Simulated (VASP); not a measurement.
# TeAs2S2 (R-3m) in VASP: a series of runs

Runs on TeAs2S2. Level: PBE. Tasks: single point.

Program: VASP 6.6.1. These are calculated values, not measurements. Logs are shortened: lines on timing, memory, paths and dates and some standing lists are left out, and cuts for length are marked.

### Step 1. The cell of the first run

It takes space group R-3m (No. 166, trigonal). Conventional cell: a = 3.729 Å, b = 3.729 Å, c = 27.527 Å, α = 90.00°, β = 90.00°, γ = 120.00°. As (site symmetry 3m) has 3 S at 2.51 Å and 3 Te at 2.92 Å within 3.3 Å. Within 3.5 Å of S (site symmetry 3m) lie 3 As at 2.51 Å and 3 S at 3.41 Å. Within 4.0 Å of Te (site symmetry -3m) lie 6 As at 2.92 Å and 6 Te at 3.73 Å and 6 S at 3.91 Å.

### Step 2. Single point, PBE (strain -1.0%)

INCAR

```
SYSTEM = TeAs2S2
PREC     = Accurate       ! precision mode
ENCUT    = 520            ! plane-wave cutoff, eV
EDIFF    = 1E-6           ! SCF threshold, eV
ISMEAR   = -1             ! smearing method
SIGMA    = 0.02           ! smearing width, eV
LREAL    = .FALSE.        ! projectors in reciprocal space
LASPH    = .TRUE.         ! aspherical terms in the spheres
NELM     = 100            ! most SCF steps
ALGO     = Normal         ! electronic algorithm
ISIF     = 2              ! what is computed and relaxed
LWAVE    = .FALSE.        ! write WAVECAR
LCHARG   = .TRUE.         ! write CHGCAR
GGA      = PE             ! functional
LELF     = .TRUE.         ! ELF
LVHAR    = .TRUE.       
NBANDS   = 22             ! bands
```

KPOINTS

```
regular mesh
0
G
  8 8 8
  0 0 0
```

POSCAR

```
TeAs2S2
1.0
    1.8644338460      1.0764313829      9.1755421037
   -1.8644338460      1.0764313829      9.1755421037
    0.0000000000     -2.1528627658      9.1755421037
As S Te
2 2 1
Direct
    0.4048926053      0.4048926053      0.4048926053
    0.5951073947      0.5951073947      0.5951073947
    0.2146278578      0.2146278578      0.2146278578
    0.7853721422      0.7853721422      0.7853721422
    0.0000000000      0.0000000000      0.0000000000
```

Potentials or basis: VASP PAW PBE potentials, release 64 (As, S, Te).

Command:

```console
$ cat potpaw_PBE.64/As/POTCAR potpaw_PBE.64/S/POTCAR potpaw_PBE.64/Te/POTCAR > POTCAR
$ mpirun -np 1 vasp_std > vasp.out
```

OUTCAR:

```text
SYSTEM = TeAs2S2
   PREC = Accurate
   ENCUT = 520
   EDIFF = 1E-6
   ISMEAR = -1
   LREAL = .FALSE.
   LASPH = .TRUE.
   NELM = 100
   ISIF = 2
   GGA = PE

 ion  position               nearest neighbor table
   1  0.405  0.405  0.405-   4 2.51   4 2.51   4 2.51   5 2.92   5 2.92   5 2.92
   2  0.595  0.595  0.595-   3 2.51   3 2.51   3 2.51   5 2.92   5 2.92   5 2.92
   3  0.215  0.215  0.215-   2 2.51   2 2.51   2 2.51
   4  0.785  0.785  0.785-   1 2.51   1 2.51   1 2.51
   5  0.000  0.000  0.000-   2 2.92   2 2.92   1 2.92   1 2.92   2 2.92   1 2.92

  LATTYP: Found a trigonal (rhomboedric) cell.
 ALAT       =     9.4247223293
 COS(alpha) =     0.9217315336

  Lattice vectors:

 A1 = (   1.8644338460,   1.0764313829,   9.1755421037)
 A2 = (  -1.8644338460,   1.0764313829,   9.1755421037)
 A3 = (   0.0000000000,  -2.1528627658,   9.1755421037)

Analysis of symmetry for initial positions (statically):
=====================================================================
 Subroutine PRICEL returns:
 Original cell was already a primitive cell.

 Routine SETGRP: Setting up the symmetry group for a
 trigonal (rhombohedral) supercell.

 Subroutine GETGRP returns: Found 12 space group operations
 (whereof 12 operations were pure point group operations)
 out of a pool of 12 trial point group operations.

The static configuration has the point symmetry D_3d.

Analysis of symmetry for dynamics (positions and initial velocities):
=====================================================================
 Subroutine PRICEL returns:
 Original cell was already a primitive cell.

 Routine SETGRP: Setting up the symmetry group for a
 trigonal (rhombohedral) supercell.

 Subroutine GETGRP returns: Found 12 space group operations
 (whereof 12 operations were pure point group operations)
 out of a pool of 12 trial point group operations.

The dynamic configuration has the point symmetry D_3d.

 Subroutine INISYM returns: Found 12 space group operations
 (whereof 12 operations are pure point group operations),
 and found     1 'primitive' translations

----------------------------------------------------------------------------------------

                                     Primitive cell

  volume of cell :     110.4883

  direct lattice vectors                    reciprocal lattice vectors
     1.864433846  1.076431383  9.175542104     0.268177925  0.154832597  0.036328462
    -1.864433846  1.076431383  9.175542104    -0.268177925  0.154832597  0.036328462
     0.000000000 -2.152862766  9.175542104     0.000000000 -0.309665194  0.036328462

  length of vectors
     9.424722329  9.424722329  9.424722329     0.311788854  0.311788854  0.311788854

  position of ions in fractional coordinates (direct lattice)
     0.404892605  0.404892605  0.404892605
     0.595107395  0.595107395  0.595107395
     0.214627858  0.214627858  0.214627858
     0.785372142  0.785372142  0.785372142
     0.000000000  0.000000000  0.000000000

  ion indices of the primitive-cell ions
   primitive index   ion index
                 1           1
                 2           2
                 3           3
                 4           4
                 5           5

----------------------------------------------------------------------------------------

 KPOINTS: regular mesh

Automatic generation of k-mesh.
 Grid dimensions read from file:
 generate k-points for:    8    8    8

 Generating k-lattice:

  Cartesian coordinates                     Fractional coordinates (reciprocal lattice)
     0.033522241  0.019354075  0.004541058     0.125000000 -0.000000000  0.000000000
    -0.033522241  0.019354075  0.004541058    -0.000000000  0.125000000  0.000000000
     0.000000000 -0.038708149  0.004541058     0.000000000  0.000000000  0.125000000

  Length of vectors
     0.038973607  0.038973607  0.038973607

  Shift w.r.t. Gamma in fractional coordinates (k-lattice)
     0.000000000  0.000000000  0.000000000

 Subroutine IBZKPT returns following result:
 ===========================================

 Found     65 irreducible k-points:

 Following reciprocal coordinates:
            Coordinates               Weight
  0.000000  0.000000  0.000000      1.000000
  0.125000 -0.000000  0.000000      6.000000
  0.250000 -0.000000  0.000000      6.000000
  0.375000 -0.000000  0.000000      6.000000
  0.500000 -0.000000  0.000000      3.000000
  0.125000  0.125000  0.000000      6.000000
[... 16 lines left out ...]
  0.250000  0.125000  0.125000      6.000000
  0.375000  0.125000  0.125000      6.000000
 [... further k-points ...]
   k-points           NKPTS =     65   k-points in BZ     NKDIM =     65   number of bands    NBANDS=     22
   number of dos      NEDOS =    301   number of ions     NIONS =      5
   total plane-waves  NPLWV = 343000
   dimension x,y,z NGX =    70 NGY =   70 NGZ =   70
   dimension x,y,z NGXF=   140 NGYF=  140 NGZF=  140
   ions per type =               2   2   1
   NGX,Y,Z   is equivalent  to a cutoff of  12.35, 12.35, 12.35 a.u.
   NGXF,Y,Z  is equivalent  to a cutoff of  24.70, 24.70, 24.70 a.u.
 SYSTEM =  TeAs2S2
   PREC   = accura    normal or accurate (medium, high low for compatibility)
   ISTART =      0    job   : 0-new  1-cont  2-samecut
   ICHARG =      2    charge: 1-file 2-atom 10-const
   ISPIN  =      1    spin polarized calculation?
   LNONCOLLINEAR =      F non collinear calculations
   LSORBIT =      F    spin-orbit coupling
   LASPH  =      T    aspherical Exc in radial PAW
   ENCUT  =  520.0 eV  38.22 Ry    6.18 a.u.  17.52 17.52 17.52*2*pi/ulx,y,z
   NELM   =    100;   NELMIN=  2; NELMDL= -5     # of ELM steps
   EDIFF  = 0.1E-05   stopping-criterion for ELM
   LREAL  =      F    real-space projection
   EDIFFG = 0.1E-04   stopping-criterion for IOM
   NSW    =      0    number of steps for IOM
   IBRION =     -1    ionic relax: 0-MD 1-quasi-New 2-CG
   NFREE  =      0    steps in history (QN), initial steepest desc. (CG)
   ISIF   =      2    stress and relaxation
   ISYM   =      2    0-nonsym 1-usesym 2-fastsym
   POTIM  = 0.5000    time-step for ionic-motion
   TEBEG  =    0.0;   TEEND  =   0.0 temperature during run
   PSTRESS=    0.0 pullay stress
   NELECT =      28.0000    total number of electrons
   NUPDOWN=      -1.0000    fix difference up-down
   EMIN   =  10.00;   EMAX   =-10.00  energy-range for DOS
   EFERMI =   0.00;   METHOD = LEGACY
   ISMEAR =    -1;   SIGMA  =   0.02  broadening in eV -4-tet -1-fermi 0-gaus
   EFERMI_NEDOS =   21; number of points for ismear=-14 and -15
   IALGO  =     38    algorithm
   IMIX   =      4    mixing-type and parameters
     AMIX     =   0.40;   BMIX     =  1.00
     AMIX_MAG =   1.60;   BMIX_MAG =  1.00
  volume/ion in A,a.u.               =      22.10       149.12
  Fermi-wavevector in a.u.,A,eV,Ry     =   1.035990  1.957737 14.602786  1.073274
  Thomas-Fermi vector in A             =   2.170359
   LORBIT       =      0    0 simple, 1 ext, 2 COOP (PROOUT), +10 PAW based schemes
   GGA     = PE    functional components
   LHFCALC =     F    Hartree Fock is set to
   AEXX    =    0.0000 exact exchange contribution
   IVDW    =     0    specifies the selected vdW correction
   LEPSILON=     F    determine dielectric tensor
   LRPA    =     F    only Hartree local field effects (RPA)
 non-spin polarized calculation
  energy-cutoff  :      520.00
  volume of cell :      110.49
 maximum number of plane-waves:      2997
   NGX = 35   NGY = 35   NGZ = 35

 number of electron      28.0000000 magnetization

 Free energy of the ion-electron system (eV)
  ---------------------------------------------------
  ext. energy  EPLUGINS =         0.00000000
  ---------------------------------------------------
  free energy    TOTEN  =       -20.44494892 eV

  energy without entropy =      -20.44494892  energy(sigma->0) =      -20.44494892

 E-fermi :   5.9968     XC(G=0):  -9.8718

 val. band max:        5.6776116172   @ k =   0.5000   0.5000   0.3750
 cond. band min:       6.3188234648   @ k =   0.5000   0.5000   0.3750
 fundamental gap:      0.6412118475
 Fermi energy:         5.9968152137

 k-point     1 :       0.0000    0.0000    0.0000
  band No.  band energies     occupation
      1      -9.4831      2.00000
      2      -8.9181      2.00000
      3      -6.8292      2.00000
      4      -3.6053      2.00000
      5      -1.9458      2.00000
      6       3.1725      2.00000
[... 14 lines left out ...]
     21      11.1401      0.00000
     22      12.8423      0.00000

 k-point     2 :       0.1250   -0.0000    0.0000
  band No.  band energies     occupation
      1      -9.3015      2.00000
      2      -8.7571      2.00000
      3      -6.6822      2.00000
      4      -3.6752      2.00000
      5      -2.1182      2.00000
      6       1.9099      2.00000
[... 14 lines left out ...]
     21      11.2791      0.00000
     22      12.2033      0.00000

 k-point     3 :       0.2500   -0.0000    0.0000
  band No.  band energies     occupation
      1      -8.7728      2.00000
      2      -8.2998      2.00000
      3      -6.2881      2.00000
      4      -4.0530      2.00000
      5      -2.7573      2.00000
      6       0.7305      2.00000
[... 14 lines left out ...]
     21      10.4952      0.00000
     22      12.6993      0.00000

 k-point     4 :       0.3750   -0.0000    0.0000
  band No.  band energies     occupation
      1      -7.9739      2.00000
      2      -7.6672      2.00000
      3      -5.8799      2.00000
      4      -4.8609      2.00000
      5      -3.6644      2.00000
      6      -0.2101      2.00000
[... 14 lines left out ...]
     21      10.5039      0.00000
     22      12.1911      0.00000

 k-point     5 :       0.5000   -0.0000    0.0000
  band No.  band energies     occupation
      1      -7.3507      2.00000
      2      -7.3047      2.00000
      3      -5.9915      2.00000
      4      -5.2529      2.00000
      5      -4.1057      2.00000
      6      -0.7021      2.00000
[... 14 lines left out ...]
     21      10.1254      0.00000
     22      12.0800      0.00000

 k-point     6 :       0.1250    0.1250    0.0000
  band No.  band energies     occupation
      1      -9.2967      2.00000
      2      -8.7660      2.00000
      3      -6.6716      2.00000
      4      -3.6941      2.00000
      5      -2.1090      2.00000
      6       1.9192      2.00000
[... 14 lines left out ...]
     21      11.3052      0.00000
     22      12.2023      0.00000

 k-point     7 :       0.2500    0.1250    0.0000
  band No.  band energies     occupation
      1      -8.9369      2.00000
      2      -8.4624      2.00000
      3      -6.3932      2.00000
      4      -3.9032      2.00000
      5      -2.5541      2.00000
      6       1.0833      2.00000
[... 324 lines left out ...]
      6      -0.1781      2.00000
[... 14 lines left out ...]
     21      11.8646      0.00000
     22      13.1312      0.00000

 k-point    21 :       0.5000    0.5000    0.0000
  band No.  band energies     occupation
      1      -7.3929      2.00000
      2      -7.2543      2.00000
      3      -5.9534      2.00000
      4      -5.3779      2.00000
      5      -4.0010      2.00000
      6      -0.4336      2.00000
[... 14 lines left out ...]
     21      11.2965      0.00000
     22      12.2356      0.00000

 k-point    22 :       0.1250    0.1250    0.1250
  band No.  band energies     occupation
      1      -9.4679      2.00000
      2      -8.9468      2.00000
      3      -6.7927      2.00000
      4      -3.6995      2.00000
      5      -1.8451      2.00000
      6       3.1600      2.00000
[... 14 lines left out ...]
     21      11.1603      0.00000
     22      12.7859      0.00000

 k-point    23 :       0.2500    0.1250    0.1250
  band No.  band energies     occupation
      1      -9.2764      2.00000
      2      -8.8028      2.00000
      3      -6.6256      2.00000
      4      -3.8034      2.00000
      5      -1.9984      2.00000
      6       1.8576      2.00000
[... 14 lines left out ...]
     21      11.2808      0.00000
     22      12.2194      0.00000

 k-point    24 :       0.3750    0.1250    0.1250
  band No.  band energies     occupation
      1      -8.7379      2.00000
      2      -8.3580      2.00000
      3      -6.2220      2.00000
      4      -4.1506      2.00000
      5      -2.7030      2.00000
      6       0.7211      2.00000
[... 14 lines left out ...]
     21      10.4723      0.00000
     22      12.6042      0.00000

 [... further k-points ...]

------------------------ aborting loop because EDIFF is reached ----------------------------------------

  FORCE on cell =-STRESS in cart. coord.  units (eV):
  Direction    XX          YY          ZZ          XY          YZ          ZX
  --------------------------------------------------------------------------------------
  -------------------------------------------------------------------------------------
  Total        2.6679439      2.6679439      2.1135391      0.0000000      0.0000000      0.0000000
  in kB       38.6875258     38.6875258     30.6481704      0.0000000      0.0000000      0.0000000
  external PRESSURE =      36.0077407 kB  Pullay stress =       0.0000000 kB

 VOLUME and BASIS-vectors are now :
 -----------------------------------------------------------------------------
  energy-cutoff  :      520.00
  volume of cell :      110.49
      direct lattice vectors                 reciprocal lattice vectors
     1.864433846  1.076431383  9.175542104     0.268177925  0.154832597  0.036328462
    -1.864433846  1.076431383  9.175542104    -0.268177925  0.154832597  0.036328462
     0.000000000 -2.152862766  9.175542104     0.000000000 -0.309665194  0.036328462

 POSITION                                       TOTAL-FORCE (eV/Angst)
 -----------------------------------------------------------------------------------
      0.00000      0.00000     11.14533         0.000000     -0.000000      0.010937
      0.00000      0.00000     16.38130         0.000000      0.000000     -0.010937
      0.00000      0.00000      5.90798         0.000000      0.000000     -0.062641
      0.00000      0.00000     21.61865         0.000000     -0.000000      0.062641
      0.00000      0.00000      0.00000         0.000000      0.000000     -0.000000
 -----------------------------------------------------------------------------------
    total drift:                               -0.000000     -0.000000      0.000000

  FREE ENERGIE OF THE ION-ELECTRON SYSTEM (eV)
  ---------------------------------------------------
  free  energy   TOTEN  =       -20.4449489194 eV

  energy  without entropy=      -20.4449489171  energy(sigma->0) =      -20.44494892
```

It took 22 min on 1 thread of AMD EPYC 7R43 (Zen 3), shared host; peak memory 0.72 GiB.

Results:

| Quantity | Value |
| --- | --- |
| Free energy | -20.4449 eV |
| Pressure | 3.6 GPa |
| Largest force | 0.063 eV/Å |
| Band gap on the k mesh | 0.64 eV |

Forces in eV/Å, atoms in the order of the input:
```
As   0.000  0.000  0.011
As   0.000  0.000 -0.011
S    0.000  0.000 -0.063
S    0.000  0.000  0.063
Te   0.000  0.000  0.000
```

Stress tensor (GPa, compression positive):
```
3.87 0.00 0.00
0.00 3.87 0.00
0.00 0.00 3.06
```

Levels at points of the mesh, in eV from the valence-band top:
```tsv
k point	band 12	band 13	band 14	band 15	band 16	band 17
(0.00, 0.00, 0.00)	-0.20	-0.20	-0.18	0.93	0.93	0.99
(0.50, 0.00, 0.00)	-2.36	-0.87	-0.68	0.76	1.68	2.87
(0.50, 0.50, 0.00)	-1.87	-1.36	-1.10	1.12	1.50	2.23
(0.50, 0.50, 0.50)	-0.29	-0.29	-0.22	0.96	1.18	1.18
```

Caveat: the cell differs from its parent crystal (strain -1.0%); the cell stands under pressure; semilocal functionals underestimate gaps, and a narrow one can read as zero; spin-orbit coupling is left out, which moves the levels of the heavy elements. A k mesh can miss the band edges.

### Step 3. Single point, PBE (epitaxial xy strain -0.5%)

INCAR

```
SYSTEM = TeAs2S2
PREC = Accurate ; ENCUT = 520
EDIFF = 1E-6 ; ISMEAR = -1
SIGMA = 0.02 ; LREAL = .False.
LASPH = .True. ; NELM = 60
ALGO = Normal ; ISIF = 2
LWAVE = .False. ; LCHARG = .False.
GGA = PE ; NBANDS = 22
```

KPOINTS

```
regular mesh
0
Gamma
  8 8 8
  0 0 0
```

POSCAR

```
TeAs2S2
1.0
    1.8738501786      1.0818679050      9.2964163428
   -1.8738501786      1.0818679050      9.2964163428
    0.0000000000     -2.1637358100      9.2964163428
As S Te
2 2 1
Direct
    0.4040917008      0.4040917008      0.4040917008
    0.5959082992      0.5959082992      0.5959082992
    0.2161546337      0.2161546337      0.2161546337
    0.7838453663      0.7838453663      0.7838453663
    0.0000000000      0.0000000000      0.0000000000
```

Potentials or basis: VASP PAW PBE potentials, release 64 (As, S, Te).

Command:

```console
$ cat potpaw_PBE.64/As/POTCAR potpaw_PBE.64/S/POTCAR potpaw_PBE.64/Te/POTCAR > POTCAR
$ mpirun -np 1 vasp_std > vasp.out
```

It took 19 min on 1 thread of AMD EPYC 7R43 (Zen 3), shared host; peak memory 0.77 GiB.

It converged, with:

```yaml
Free_energy: -20.4870 eV
Pressure: 2.6 GPa
Largest_force: 0.047 eV/Å
Band_gap_on_the_k_mesh: 0.66 eV
```

Forces on the atoms (eV/Å):
```
As   0.000  0.000  0.018
As   0.000  0.000 -0.018
S    0.000  0.000 -0.047
S    0.000  0.000  0.047
Te   0.000  0.000  0.000
```

Stress tensor (GPa, compression positive):
```
2.76 0.00 0.00
0.00 2.76 0.00
0.00 0.00 2.22
```

Levels at points of the mesh, in eV from the valence-band top:
```
           k point  band 12  band 13  band 14  band 15  band 16  band 17
(0.00, 0.00, 0.00)    -0.24    -0.17    -0.17     0.99     1.00     1.00
(0.50, 0.00, 0.00)    -2.18    -0.82    -0.69     0.81     1.79     2.85
(0.50, 0.50, 0.00)    -1.74    -1.32    -1.01     1.14     1.64     2.24
(0.50, 0.50, 0.50)    -0.28    -0.23    -0.23     0.97     1.20     1.20
```

Caveat: the cell differs from its parent crystal (epitaxial xy strain -0.5%); semilocal functionals underestimate gaps, and a narrow one can read as zero; spin-orbit coupling is left out, which moves the levels of the heavy elements. A k mesh can miss the band edges.

(Part 1 of 2 ends here.)
